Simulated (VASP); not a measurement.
A run of VASP 6.6.1:

INCAR

```
SYSTEM = H13ClO6
PREC     = Accurate       ! precision mode
ENCUT    = 520            ! plane-wave cutoff, eV
EDIFF    = 1E-6           ! SCF threshold, eV
ISMEAR   = -1             ! smearing method
SIGMA    = 0.05           ! smearing width, eV
LREAL    = Auto         
LASPH    = .True.         ! aspherical terms in the spheres
NELM     = 100            ! most SCF steps
ALGO     = Normal         ! electronic algorithm
ISIF     = 2              ! what is computed and relaxed
LWAVE    = .False.        ! write WAVECAR
LCHARG   = .False.        ! write CHGCAR
GGA      = PE             ! functional
NBANDS   = 44             ! bands
```

The input KPOINTS:

```
Automatic mesh
0
Gamma
  1 1 1
  0 0 0
```

Contents of POSCAR:

```
H13ClO6
1.0
    6.1357920000      0.0000000000      0.0000000000
    0.0000000000      6.1357920000      0.0000000000
    0.0000000000      0.0000000000      6.1357920000
O H Cl
6 13 1
Direct
    0.4009099396      0.6294052993      1.0257029573
    0.0868836493      0.0952118325      0.8081760268
    0.9014484194      0.7658017091      0.0838685536
    0.6506087560      0.2430982015      0.9530310024
    0.3057144049      1.0538818787      0.2328142805
    0.5742534949      0.9496736526      0.6145905859
    0.2632748959      0.6865454370      0.9708771093
    0.5007992448      0.7158978010      0.9373688026
    0.0783435944      0.1993222717      0.6971227186
   -0.0608071460      0.0799570781      0.8607364787
    0.8673696892      0.8389951941      0.2055969303
    0.8505829402      0.6155521569      0.0888719826
    0.5293041224      0.3467197063      0.9797431204
    0.6087396704      0.1764075445      0.8094146607
    0.3879531770      1.0933714833      0.0973142505
    0.3030578612      0.8767246347      0.2323579417
    0.5033580017      1.0152397604      0.4831976051
    0.6935697951      0.8933321077      0.5437439861
    1.0822237781      0.2497803055      0.2831419318
    0.9260744171      0.3174977248      0.4064348987
```

Potentials or basis: VASP PAW PBE potentials, release 64 (O, H, Cl).

The run is started by

```console
$ cat potpaw_PBE.64/O/POTCAR potpaw_PBE.64/H/POTCAR potpaw_PBE.64/Cl/POTCAR > POTCAR
$ mpirun -np 1 vasp_gam > vasp.out
```

Hardware: 1 thread of AMD EPYC 9R45 96-Core Processor (Zen 5) (shared host).

Estimate the wall time of this run.

Wall time 11 s on 1 thread of AMD EPYC 9R45 96-Core Processor (Zen 5), with other jobs on the host, peak memory 0.26 GiB. Counts: scf iterations 15, k points 1.
